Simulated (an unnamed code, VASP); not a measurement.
**One calculation of Sn15Se17, two programs**

```
Se Sn
1.0
     0.00000    0.00000   -9.13456
     0.00000   -8.41079    4.56728
   -11.78476    0.00000    0.00000
Se Sn
17 15
Direct
  0.46003 0.12500 0.39169
  0.41981 0.37832 0.85033
  0.92433 0.37359 0.85450
  0.16649 0.87168 0.85033
  0.67574 0.87641 0.85450
  0.19328 0.37138 0.35433
  0.71213 0.39587 0.35883
  0.94690 0.87862 0.35433
  0.44126 0.85413 0.35883
  0.54212 0.12500 0.65452
  0.05070 0.12500 0.64187
  0.29820 0.62463 0.64390
  0.79857 0.62537 0.64390
  0.33635 0.12500 0.14557
  0.81589 0.12500 0.14710
  0.06967 0.62381 0.14102
  0.57086 0.62619 0.14102
  0.86914 0.12500 0.38046
  0.10480 0.61052 0.37434
  0.61927 0.63948 0.37434
  0.24776 0.36698 0.12266
  0.73829 0.37343 0.12150
  0.00577 0.88302 0.12266
  0.48986 0.87657 0.12150
  0.37968 0.37391 0.61506
  0.87239 0.37310 0.62449
  0.13078 0.87609 0.61506
  0.62429 0.87690 0.62449
  0.48373 0.12500 0.89075
  0.00715 0.12500 0.87410
  0.25151 0.62326 0.87604
  0.75325 0.62674 0.87604
```

Alike in both runs: functional PBE; k mesh 2 × 2 × 2; occupations gaussian, width 0.01 eV; no spin polarisation.

The unnamed code relaxed the structure, and its values are those at the end. VASP's run is a single point on that final structure, the one shown.

```csv
,VASP,unnamed code
version,VASP 6.6.1,unnamed code
potentials or method,"VASP PAW PBE potentials, release 64 (Se, Sn_d)","scalar-relativistic, plane waves, PAW"
plane-wave cutoff (eV),520,420
valence electrons in the cell,312,482
```

The unnamed code gave:

| Quantity | Value |
| --- | --- |
| gap on the k mesh at the Fermi level (eV) | none |
| rms of the force components (eV/Å) | 0.003 |

Problem. What did VASP give for the same quantities?

Solution. gap on the k mesh at the Fermi level (eV): none; rms of the force components (eV/Å): 0.008.

A gap of «none» marks a metal or a gap that the smearing closes. The functional is the same, so the differences come from potentials, cutoffs and numerics. VASP's potentials hold 312 valence electrons a cell and the unnamed code's 482, so a difference there can come from the potentials and not from the codes.

The k mesh is coarse, so the values compare programs but aren't converged.

Run times:

|  | unnamed code | VASP |
| --- | --- | --- |
| wall time | 9.5 min | not given |
| run on | 4 threads | 1 core |
| processor | Arm Neoverse V2 | virtual AMD Turin |
| launch command | `dft run input.yaml --threads 4 --pin off --max-ram 10240MiB --backend cpu --events-out ev --progress --plain --runs-dir out` | `mpirun -np 1 vasp_std > vasp.out` |

Each time is that of a single run on a shared host, so it is rough. The unnamed code's time covers its whole relaxation, of 12 steps. The unnamed code was a development build.
